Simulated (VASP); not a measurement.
Wanted: the native input for a VASP 6.6.1 run.

```yaml
Task: single point
Functional: r2SCAN
Potentials_or_basis: VASP PAW PBE potentials, release 64 (Mg)
Cutoff: 660 eV
k_mesh: 16 × 16 × 16
Occupations: methfessel-paxton, width 0.1 eV
Spin: no spin polarisation
Dipole_correction: no
Further_INCAR_settings: ALGO = Normal; EDIFF = 1e-06; NBANDS = 7
```

The system is Mg.

```
Mg
1.0
    -1.48388    1.48388    1.46185
     1.48388   -1.48388    1.46185
     1.48388    1.48388   -1.46185
Mg
1
Direct
  0.00000 0.00000 0.00000
```

These files were run (other wordings do the same):

POSCAR

```
Mg
1.0
   -1.4838825000      1.4838825000      1.4618450038
    1.4838825000     -1.4838825000      1.4618450038
    1.4838825000      1.4838825000     -1.4618450038
Mg
1
Direct
    0.0000000000      0.0000000000      0.0000000000
```

INCAR.step1

```
SYSTEM = Mg
  PREC = Accurate
  ENCUT = 660
  ISMEAR = 1
  SIGMA = 0.1
  LREAL = .False.
  LASPH = .True.
  NELM = 120
  NBANDS = 7
  GGA = PE
  ALGO = Normal
  EDIFF = 1E-5
  LWAVE = .True.
  LCHARG = .False.
  GGA_COMPAT = .False.
```

INCAR.step2

```
SYSTEM = Mg
  PREC = Accurate
  ENCUT = 660
  EDIFF = 1E-6
  ISMEAR = 1
  SIGMA = 0.1
  LREAL = .False.
  LASPH = .True.
  NELM = 120
  ALGO = Normal
  ISIF = 2
  LWAVE = .False.
  LCHARG = .False.
  METAGGA = R2SCAN
  LMIXTAU = .True.
  NBANDS = 7
  ISTART = 1
  GGA_COMPAT = .False.
```

KPOINTS

```
Automatic mesh
0
Gamma
  16 16 16
  0 0 0
```

Potentials or basis: VASP PAW PBE potentials, release 64 (Mg).

Run with:

```console
$ cat potpaw_PBE.64/Mg/POTCAR > POTCAR
$ cp INCAR.step1 INCAR
$ mpirun -np 1 vasp_std > vasp.out
$ cp INCAR.step2 INCAR
$ mpirun -np 1 vasp_std > vasp.out
```

It gave:

```yaml
Pressure: 63.3 GPa
Band_gap_on_the_k_mesh: zero (bands 1 and 2 overlap by 4.89 eV)
```

Caveat: the cell stands under pressure; the PAW data sets were made with another functional, which shifts forces and pressure a little.

Run time: 85 s on 1 thread of Intel Xeon 8481C, with other jobs on the host, peak memory 0.18 GiB.
